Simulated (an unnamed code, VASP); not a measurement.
# Two plane-wave programs on BN

Contents of INCAR:

```
SYSTEM = BN
ALGO = Normal ; EDIFF = 1E-6
ENCUT = 600 ; GGA = CA
GGA_COMPAT = .FALSE. ; ISIF = 2
ISMEAR = 0 ; LASPH = .TRUE.
LCHARG = .TRUE. ; LELF = .TRUE.
LREAL = .FALSE. ; LVHAR = .TRUE.
LWAVE = .FALSE. ; NBANDS = 11
NELM = 120 ; PREC = Accurate
SIGMA = 0.05
```

File KPOINTS:

```
k-points
0
G
  12 12 12
  0 0 0
```

Contents of POSCAR:

```
BN
1.0
    0.0000000000      1.8840292888      1.8840292888
    1.8840292888      0.0000000000      1.8840292888
    1.8345421195      1.8345421195      0.0494871693
B N
1 1
Direct
    0.0000000000      0.0000000000      0.0000000000
    0.7500000000      0.7500000000      0.7500000000
```

Input for the unnamed code:

```yaml
crystal:
  lattice:
    - [0.0, 1.8840292888, 1.8840292888]
    - [1.8840292888, 0.0, 1.8840292888]
    - [1.8345421195, 1.8345421195, 0.0494871693]
  atoms:
    - { symbol: B, position: [0.0, 0.0, 0.0] }
    - { symbol: "N", position: [0.75, 0.75, 0.75] }
basis:
  ecutwfc: 520.0
kpoints:
  mp_grid: { grid: [12, 12, 12] }
hamiltonian:
  xc: lda
  pseudopotentials: { kind: paw, paw: { folder: soft_1 } }
scf:
  occupations: { method: gaussian, width: 0.05 }
output:
  forces: true
  stress: true
  eigenvalues: true
```

Alike in both runs: task single point; functional LDA; k mesh 12 × 12 × 12; occupations gaussian, width 0.05 eV; no spin polarisation.

```csv
,VASP,unnamed code
version,VASP 6.6.1,unnamed code
potentials or method,"VASP PAW LDA potentials, release 64 (B, N)","scalar-relativistic, plane waves, PAW"
plane-wave cutoff (eV),600,520
valence electrons in the cell,8,8
```

|  | VASP | unnamed code | unnamed code less VASP |
| --- | --- | --- | --- |
| gap on the k mesh at the Fermi level (eV) | 4.15 | 4.16 | +0.008 |
| least direct gap on the mesh (eV) | 7.91 | 7.92 | +0.005 |
| rms of the force components (eV/Å) | 0.018 | 0.024 | +0.0060 |

The unnamed code warns that its potentials were made for another functional, while VASP's fit it. LDA's correlation is that of Perdew and Zunger in VASP and of Perdew and Wang (1992) in the unnamed code. Atom by atom the forces differ by 0.006 eV/Å (rms over components).

How long it took:

- unnamed code: 4.9 s of wall time on 1 thread of an Arm Neoverse N1, started by `dft run input.yaml --threads 1 --pin off --max-ram 2048MiB --backend cpu --events-out ev --progress --plain --runs-dir out`.

Each run was timed once on a shared host, so it is rough. A run may also have computed things that aren't shown. The unnamed code was a development build. These times show the scale of the cost.
